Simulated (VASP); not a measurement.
# BaCdSbF in VASP: further runs, part 2 of 2

VASP 6.6.1. The steps go on from the part before.

**3. Single point, PBE**

This run uses another cell than the first one, of 21.69 Å³/atom.

Input file INCAR:

```
SYSTEM = BaCdSbF
  PREC = Accurate
  ENCUT = 520
  EDIFF = 1E-6
  ISMEAR = -1
  SIGMA = 0.1
  LREAL = .False.
  LASPH = .True.
  NELM = 120
  ALGO = Normal
  ISIF = 2
  LWAVE = .False.
  LCHARG = .False.
  GGA = PE
  NBANDS = 44
  GGA_COMPAT = .False.
```

Input file KPOINTS:

```
Automatic mesh
0
Gamma
  3 2 3
  0 0 0
```

Input file POSCAR:

```
BaCdSbF
1.0
    5.5910240000      0.4293090000      0.4061080000
    1.1196840000      6.4517420000      1.2453200000
    0.3678550000      0.7229570000      5.0300240000
Ba Cd Sb F
2 2 2 2
Direct
    0.0839528291      0.1925379875      0.4583355224
    0.9207472637      0.8688738963      0.1339135022
    0.1552892051      0.6121630434      0.7171172405
    0.6510214421      0.5439706023      0.5978179257
    0.5935433801      0.9337664514      0.6605873546
    0.4470836157      0.5054005195      0.1795324221
    0.2563231367      0.1980341686      0.9052140134
    0.8208913337      0.2886706221      0.9685065445
```

Potentials or basis: VASP PAW PBE potentials, release 64 (Ba_sv, Cd, Sb, F).

Started as:

```
$ cat potpaw_PBE.64/Ba_sv/POTCAR potpaw_PBE.64/Cd/POTCAR potpaw_PBE.64/Sb/POTCAR potpaw_PBE.64/F/POTCAR > POTCAR
$ mpirun -np 1 vasp_std > vasp.out
```

OUTCAR:

```text
SYSTEM = BaCdSbF
   PREC = Accurate
   ENCUT = 520
   EDIFF = 1E-6
   ISMEAR = -1
   LREAL = .False.
   LASPH = .True.
   NELM = 120
   ISIF = 2
   GGA = PE

 ion  position               nearest neighbor table
   1  0.084  0.193  0.458-   7 2.62   7 2.83   8 2.90   8 2.97   5 3.07   4 3.10   6 3.14   5 3.46
                             2 3.48   2 3.52   3 3.58   3 3.59   6 3.87   3 3.91   2 4.16
   2  0.921  0.869  0.134-   8 2.57   7 3.07   3 3.10   5 3.10   5 3.11   4 3.12   3 3.19   6 3.30
                             1 3.48   1 3.52   6 3.97   1 4.16   5 4.20
   3  0.155  0.612  0.717-   7 2.54   4 2.71   6 2.87   2 3.10   4 3.16   6 3.17   2 3.19   5 3.33
                             5 3.58   1 3.58   1 3.59   1 3.91
   4  0.651  0.544  0.598-   8 2.23   5 2.66   6 2.68   3 2.71   6 2.96   1 3.10   2 3.12   3 3.16

   5  0.594  0.934  0.661-   4 2.66   7 2.70   1 3.07   2 3.10   2 3.11   3 3.33   6 3.36   1 3.46
                             3 3.58   6 3.74   2 4.20
   6  0.447  0.505  0.180-   8 2.54   4 2.68   3 2.87   4 2.96   1 3.14   3 3.17   2 3.30   5 3.36
                             5 3.74   1 3.87   2 3.97
   7  0.256  0.198  0.905-   3 2.54   1 2.62   5 2.70   1 2.83   2 3.07
   8  0.821  0.289  0.969-   4 2.23   6 2.54   2 2.57   1 2.90   1 2.97

  LATTYP: Found a triclinic cell.
 ALAT       =     5.6221685579
 B/A-ratio  =     2.0491193009
 C/A-ratio  =     3.2193937795
 COS(alpha) =     0.0021344464
 COS(beta)  =     0.5413657794
 COS(gamma) =     0.8288053229

  Lattice vectors:

 A1 = (  -5.5910240000,  -0.4293090000,  -0.4061080000)
 A2 = ( -10.0623640000,   5.5931240000,   0.4331040000)
 A3 = (  -8.1982470000, -14.0557500000,  -7.9267720000)

Analysis of symmetry for initial positions (statically):
=====================================================================
 Subroutine PRICEL returns:
 Original cell was already a primitive cell.

 Routine SETGRP: Setting up the symmetry group for a
 triclinic supercell.

 Subroutine GETGRP returns: Found  1 space group operations
 (whereof  1 operations were pure point group operations)
 out of a pool of  2 trial point group operations.

[... 136 lines left out ...]
   GGA     = PE    functional components
   LHFCALC =     F    Hartree Fock is set to
   AEXX    =    0.0000 exact exchange contribution
   IVDW    =     0    specifies the selected vdW correction
   LEPSILON=     F    determine dielectric tensor
   LRPA    =     F    only Hartree local field effects (RPA)
 non-spin polarized calculation
  energy-cutoff  :      520.00
  volume of cell :      173.55
 maximum number of plane-waves:      4686
 NGX is ok and might be reduce to    42

 number of electron      67.9999998 magnetization

 Free energy of the ion-electron system (eV)
  ---------------------------------------------------
  ext. energy  EPLUGINS =         0.00000000
  ---------------------------------------------------
  free energy    TOTEN  =       -23.40803160 eV

  energy without entropy =      -23.32759067  energy(sigma->0) =      -23.36781114

 E-fermi :   5.3098     XC(G=0): -10.3004

 val. band max:        5.2132210825   @ k =  -0.0000   0.5000  -0.0000
 cond. band min:       5.3315260153   @ k =  -0.3333   0.5000   0.3333
 fundamental gap:      0.1183049327
 Fermi energy:         5.3097538717

 k-point     1 :       0.0000    0.0000    0.0000
  band No.  band energies     occupation
      1     -22.7734      2.00000
      2     -22.4292      2.00000
      3     -18.7698      2.00000
      4     -17.7652      2.00000
      5      -8.6779      2.00000
      6      -8.5613      2.00000
[... 459 lines left out ...]
     43       9.8317      0.00000
     44      10.2734      0.00000

------------------------ aborting loop because EDIFF is reached ----------------------------------------

  FORCE on cell =-STRESS in cart. coord.  units (eV):
  Direction    XX          YY          ZZ          XY          YZ          ZX
  --------------------------------------------------------------------------------------
  -------------------------------------------------------------------------------------
  Total       21.4670123     19.1948304     18.8591101     -3.8513371      2.1566315     -0.5329791
  in kB      198.1763762    177.2003423    174.1010834    -35.5542733     19.9093108     -4.9202868
  external PRESSURE =     183.1592673 kB  Pullay stress =       0.0000000 kB

 VOLUME and BASIS-vectors are now :
 -----------------------------------------------------------------------------
  energy-cutoff  :      520.00
  volume of cell :      173.55
      direct lattice vectors                 reciprocal lattice vectors
     5.591024000  0.429309000  0.406108000     0.181801735 -0.029811999 -0.009010669
     1.119684000  6.451742000  1.245320000    -0.010750859  0.161182540 -0.022380269
     0.367855000  0.722957000  5.030024000    -0.012016420 -0.037498220  0.205074549

 POSITION                                       TOTAL-FORCE (eV/Angst)
 -----------------------------------------------------------------------------------
      0.85356      1.60960      2.57930        -0.642468     -0.041187     -0.803166
      6.17005      6.09785      2.12954         0.248152      1.352398     -0.596797
      1.81745      4.53463      4.43252        -0.646919     -0.681157     -0.502905
      4.46886      4.22124      3.94884        -0.023983     -0.390305     -0.047068
      4.60704      6.75681      4.72665         0.101522      0.543347      0.837071
      3.13159      3.58244      1.71400         0.687156      0.445182      0.656255
      1.98783      2.04214      4.90396         0.190607     -0.316365      0.365665
      5.26911      2.91503      5.56447         0.085932     -0.911913      0.090946
 -----------------------------------------------------------------------------------
    total drift:                               -0.000075     -0.000967      0.000855

  FREE ENERGIE OF THE ION-ELECTRON SYSTEM (eV)
  ---------------------------------------------------
  free  energy   TOTEN  =       -23.4080316037 eV

  energy  without entropy=      -23.3275906718  energy(sigma->0) =      -23.36781114
```

OSZICAR:

```text
N       E                     dE             d eps       ncg     rms          rms(c)
DAV:   1     0.548348912145E+03    0.54835E+03   -0.31859E+04   880   0.142E+03
DAV:   2     0.196614735182E+02   -0.52869E+03   -0.51091E+03   988   0.338E+02
DAV:   3    -0.248270135407E+02   -0.44488E+02   -0.43884E+02  1092   0.104E+02
DAV:   4    -0.266995672735E+02   -0.18726E+01   -0.18685E+01  1296   0.159E+01
DAV:   5    -0.267278955419E+02   -0.28328E-01   -0.28324E-01  1072   0.211E+00    0.136E+01
DAV:   6    -0.232761242485E+02    0.34518E+01   -0.94324E+00  1324   0.389E+01    0.895E+00
DAV:   7    -0.234915261527E+02   -0.21540E+00   -0.41796E+00   976   0.947E+00    0.593E+00
DAV:   8    -0.235885445149E+02   -0.97018E-01   -0.21365E+00  1016   0.875E+00    0.298E+00
DAV:   9    -0.234088148916E+02    0.17973E+00   -0.53390E-01  1084   0.483E+00    0.888E-01
DAV:  10    -0.234090529036E+02   -0.23801E-03   -0.18454E-01   964   0.212E+00    0.392E-01
DAV:  11    -0.234077855948E+02    0.12673E-02   -0.15554E-02  1016   0.745E-01    0.182E-01
DAV:  12    -0.234080888729E+02   -0.30328E-03   -0.97334E-04   976   0.172E-01    0.137E-01
DAV:  13    -0.234080101526E+02    0.78720E-04   -0.10521E-03  1004   0.205E-01    0.186E-02
DAV:  14    -0.234080283873E+02   -0.18235E-04   -0.10282E-04   960   0.490E-02    0.135E-02
DAV:  15    -0.234080343160E+02   -0.59287E-05   -0.10820E-05  1028   0.176E-02    0.121E-02
DAV:  16    -0.234080316613E+02    0.26547E-05   -0.80029E-06   888   0.169E-02    0.315E-03
DAV:  17    -0.234080316037E+02    0.57598E-07   -0.17743E-06   760   0.601E-03
   1 F= -.23408032E+02 E0= -.23367811E+02  d E =-.804409E-01
```

Run time: 1.7 min. Hardware: 1 thread of Intel Xeon Platinum 8375C at 2.90GHz (Ice Lake), shared host; peak memory 0.32 GiB.

What came out:

```yaml
Free_energy: -23.4080 eV
Pressure: 18.3 GPa
Largest_force: 1.499 eV/Å
Band_gap_on_the_k_mesh: zero (bands 34 and 35 overlap by 0.12 eV)
```

Forces on the atoms (eV/Å):
```
Ba  -0.642 -0.041 -0.803
Ba   0.248  1.352 -0.597
Cd  -0.647 -0.681 -0.503
Cd  -0.024 -0.390 -0.047
Sb   0.102  0.543  0.837
Sb   0.687  0.445  0.656
F    0.191 -0.316  0.366
F    0.086 -0.912  0.091
```

Stress tensor (GPa, compression positive):
```
19.82 -3.56 -0.49
-3.56 17.72  1.99
-0.49  1.99 17.41
```

Caveat: the k points lie up to 0.51 Å⁻¹ apart; spin-orbit coupling is left out, which moves the levels of the heavy elements.

**4. Single point, PBE**

This run uses another cell than the first one, of 25.46 Å³/atom.

Input file INCAR:

```
PREC = Accurate
ENCUT = 520
EDIFF = 1E-6
ISMEAR = -1
SIGMA = 0.1
LREAL = False
LASPH = True
NELM = 120
ALGO = Normal
ISIF = 2
LWAVE = False
LCHARG = False
GGA = PE
NBANDS = 44
GGA_COMPAT = False
```

Input file KPOINTS:

```
Automatic mesh
0
Gamma
  3 2 3
```

Input file POSCAR:

```
BaCdSbF
1.0
    5.8975470000      0.4528450000      0.4283720000
    1.1810690000      6.8054530000      1.3135940000
    0.3880220000      0.7625920000      5.3057900000
Ba Cd Sb F
2 2 2 2
Direct
    0.0836241413      0.1939464962      0.4584108692
    0.9214951382      0.8631214762      0.1368043387
    0.1563429567      0.6165083341      0.7125322348
    0.6488834474      0.5431607793      0.5989299914
    0.5947426438      0.9362855043      0.6631183827
    0.4467334674      0.5014755175      0.1770342701
    0.2736790182      0.1989038379      0.8965831071
    0.8236651843      0.2931159041      0.9592387947
```

Started as:

```
$ cat potpaw_PBE.64/Ba_sv/POTCAR potpaw_PBE.64/Cd/POTCAR potpaw_PBE.64/Sb/POTCAR potpaw_PBE.64/F/POTCAR > POTCAR
$ mpirun -np 1 vasp_std > vasp.out
```

It took 1.9 min on 1 thread of Intel Xeon Platinum 8375C at 2.90GHz (Ice Lake), shared host; peak memory 0.36 GiB.

Results (log left out):

| Item | Value |
| --- | --- |
| Free energy | -25.3737 eV |
| Pressure | 5.4 GPa |
| Largest force | 1.362 eV/Å |
| Band gap on the k mesh | zero (bands 34 and 35 overlap by 0.02 eV) |

Forces on the atoms (eV/Å):
```
Ba  -0.097  0.159 -0.400
Ba  -0.127  1.268 -0.481
Cd  -0.214 -0.667 -0.302
Cd  -0.254  0.033  0.164
Sb   0.191 -0.086  0.445
Sb   0.563  0.439  0.593
F   -0.354 -0.184  0.062
F    0.293 -0.962 -0.081
```

Stress tensor (GPa, compression positive):
```
 6.59 -1.84 -0.91
-1.84  5.32  1.14
-0.91  1.14  4.30
```

Levels at points of the mesh, in eV from the Fermi level:
```tsv
k point	band 32	band 33	band 34	band 35	band 36	band 37
(0.00, 0.00, 0.00)	-1.61	-1.00	-0.33	0.60	0.78	1.39
(0.00, 0.50, 0.00)	-1.62	-1.14	-0.63	0.01	0.61	1.34
```

Caveat: the k points lie up to 0.49 Å⁻¹ apart; spin-orbit coupling is left out, which moves the levels of the heavy elements.

**5. The runs side by side**

```tsv
cell	gap on the mesh (eV)	pressure (GPa)	largest force (eV/Å)
a = 5.560, b = 6.592, c = 5.039 Å, angles 70.5, 81.1, 75.3°, 8 atoms, atomic positions A	none	22.4	1.41
a = 5.622, b = 6.666, c = 5.095 Å, angles 70.5, 81.1, 75.3°, 8 atoms, atomic positions B	none	18.3	1.50
a = 5.930, b = 7.031, c = 5.374 Å, angles 70.5, 81.1, 75.3°, 8 atoms, atomic positions C	none	5.4	1.36
```

Alike in all rows: task single point; level PBE; potentials or basis VASP PAW PBE potentials, release 64 (Ba_sv, Cd, Sb, F); no spin polarisation; k mesh 3 × 2 × 3; cutoff (eV) 520; smearing fermi-dirac 0.1 eV.

Caveats: all runs use coarse meshes; spin-orbit coupling is left out, which moves the levels of the heavy elements.

Total energies depend on the potentials used, so only differences within one code and one set of settings carry meaning.

The gap in the log of VASP goes by the Fermi energy; the results here count the filled bands.